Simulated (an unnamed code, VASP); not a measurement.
# MoS2: VASP beside the unnamed code

```
Mo S
1.0
     3.22747    0.00000    0.00000
    -1.61373    2.79507    0.00000
     0.00000    0.00000    6.31247
Mo S
1 2
Cartesian
  0.0000 0.0000 3.1562
  0.0000 1.8634 1.6117
  1.6137 0.9317 4.7008
```

Alike in both runs: task relaxation of cell and atoms; functional PBEsol; dispersion D3(BJ); k mesh 10 × 10 × 5; occupations fermi-dirac, width 0.15 eV; no spin polarisation.

|  | VASP | unnamed code |
| --- | --- | --- |
| version | VASP 6.6.1 | unnamed code |
| potentials or method | VASP PAW PBE potentials, release 64 (Mo_sv, S), cutoff 600 eV | plane waves, PAW |
| valence electrons in the cell | 26 | 26 |

The unnamed code gave:

| Item | Value |
| --- | --- |
| relaxed volume (Å³/atom) | 15.81 |
| relaxed length of the cell vector where the two differ most in proportion (Å) | 5.553 |

Task: What did VASP give for the same quantities?

Result: Relaxed volume (Å³/atom): 15.86; relaxed length of the cell vector where the two differ most in proportion (Å): 5.573.

VASP's potentials were made for PBE, not for PBEsol.

Noted on VASP's run: the volume moved by over 15 %.
